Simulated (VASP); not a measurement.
N: relaxation of cell and atoms with RPBE

N:

```xyz
8
Lattice="5.6440 0.0000 0.0000 0.0000 5.6440 0.0000 0.0000 0.0000 5.6440" Properties=species:S:1:pos:R:3 pbc="T T T"
N     0.3048    0.3048    0.3048
N     2.5172    5.3392    3.1268
N     3.1268    2.5172    5.3392
N     5.3392    3.1268    2.5172
N     5.3392    5.3392    5.3392
N     3.1268    0.3048    2.5172
N     2.5172    3.1268    0.3048
N     0.3048    2.5172    3.1268
```

* Program: VASP 6.6.1
* Task: relaxation of cell and atoms
* Functional: RPBE
* Potentials or basis: VASP PAW PBE potentials, release 64 (N)
* Cutoff: 600 eV
* k mesh: 3 × 3 × 3
* Occupations: fermi-dirac, width 0.05 eV
* Spin: no spin polarisation
* Dipole correction: no
* Further INCAR settings: ALGO = Normal; EDIFF = 1e-06; IBRION = 2; EDIFFG = -0.01; NSW = 80; ISIF = 3

```json
{
  "Relaxed volume": "28.64 Å³/atom",
  "Relaxed cell": "a = 6.119 Å, b = 6.119 Å, c = 6.119 Å, α = 90.00°, β = 90.00°, γ = 90.00°",
  "Space group after relaxing (to 0.1 Å)": "Pa-3 (No. 205)",
  "Pressure after relaxing": "0.0 GPa",
  "Band gap on the k mesh": "7.50 eV (least direct gap 7.50 eV)"
}
```

Forces in eV/Å, atoms in the order of the input:
```
N   -0.002 -0.002 -0.002
N    0.002  0.002 -0.002
N   -0.002  0.002  0.002
N    0.002 -0.002  0.002
N    0.002  0.002  0.002
N   -0.002 -0.002  0.002
N    0.002 -0.002 -0.002
N   -0.002  0.002 -0.002
```

Final structure:
```
CELL_PARAMETERS angstrom
6.11876 0.00000 0.00000
0.00000 6.11876 0.00000
0.00000 0.00000 6.11876
ATOMIC_POSITIONS crystal
N 0.05271 0.05271 0.05271
N 0.44729 0.94729 0.55271
N 0.55271 0.44729 0.94729
N 0.94729 0.55271 0.44729
N 0.94729 0.94729 0.94729
N 0.55271 0.05271 0.44729
N 0.44729 0.55271 0.05271
N 0.05271 0.44729 0.55271
```

Levels at points of the mesh, in eV from the valence-band top:
```csv
k point,band 16,band 17,band 18,band 19,band 20,band 21,band 22,band 23,band 24,band 25
"(0.00, 0.00, 0.00)",-1.27,-0.52,-0.01,-0.01,-0.01,7.50,7.50,7.50,8.08,8.08
```

Run time: 4.6 min on 1 thread of Intel(R) Xeon(R) 6975P-C (Granite Rapids), with other jobs on the host, peak memory 0.31 GiB.

Caveat: the standard files for N, O and F lose accuracy on very short bonds; the volume moved by over 15 % at a fixed basis, so the end points are rough; this functional lacks dispersion, which holds the molecules together, so the pressure and a relaxed volume are unreliable; the PAW data sets were made with another functional, which shifts forces and pressure a little; an odd mesh through Γ misses points on the zone boundary, where band edges can lie. RPBE and its kin give volumes clearly too large for solids.
